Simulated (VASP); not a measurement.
Set up this calculation in VASP 6.6.1, as the native input.

```yaml
Task: single point
Functional: LDA
Potentials_or_basis: VASP PAW LDA potentials, release 64 (Sn_d, O)
Cutoff: 520 eV
k_mesh: 6 × 6 × 8
Occupations: gaussian, width 0.05 eV
Spin: no spin polarisation
Dipole_correction: no
Further_INCAR_settings: ALGO = Normal; EDIFF = 1e-06; NBANDS = 35
```

The structure of SnO2 lies in POSCAR:

```
SnO2
1.0
    4.5684689812      0.0000000000      0.0000000000
    0.0000000000      4.5689536805      0.0000000000
    0.0000000000      0.0000000000      3.0863613216
Sn O
2 4
Direct
    0.5000000000      0.5000000000      0.5000000000
    0.0000000000      0.0000000000      0.0000000000
    0.3059920358      0.2888605067      0.0000000000
    0.8059920358      0.2111394933      0.5000000000
    0.1940079642      0.7888605067      0.5000000000
    0.6940079642      0.7111394933      0.0000000000
```

This cell differs from its parent crystal: atoms shifted along a free coordinate.

These files were run (other wordings do the same):

INCAR

```
ALGO     = Normal         # electronic algorithm
EDIFF    = 1E-6           # SCF threshold, eV
ENCUT    = 520            # plane-wave cutoff, eV
GGA      = CA             # functional
ISIF     = 2              # what is computed and relaxed
ISMEAR   = 0              # smearing method
LASPH    = T              # aspherical terms in the spheres
LCHARG   = T              # write CHGCAR
LELF     = T              # ELF
LREAL    = F              # projectors in reciprocal space
LVHAR    = T            
LWAVE    = F              # write WAVECAR
NBANDS   = 35             # bands
NELM     = 80             # most SCF steps
PREC     = Accurate       # precision mode
SIGMA    = 0.05           # smearing width, eV
```

KPOINTS

```
k-points
0
Gamma
  6 6 8
```

Potentials or basis: VASP PAW LDA potentials, release 64 (Sn_d, O).

The run is started by

```bash
$ cat potpaw_LDA.64/Sn_d/POTCAR potpaw_LDA.64/O/POTCAR > POTCAR
$ mpirun -np 1 vasp_std > vasp.out
```

It gave:

```json
{
  "Pressure": "27.4 GPa",
  "Largest force": "1.409 eV/Å",
  "Band gap on the k mesh": "2.29 eV"
}
```

Caveat: the cell differs from its parent crystal (atoms shifted along a free coordinate); the cell stands under pressure; spin-orbit coupling is left out, which moves the levels of the heavy elements; forces of over 1 eV/Å act on the atoms, so gaps and moduli don't describe the material at rest.

It took 91 s on 1 thread of Intel Xeon 8481C, on a shared host, peak memory 0.25 GiB.
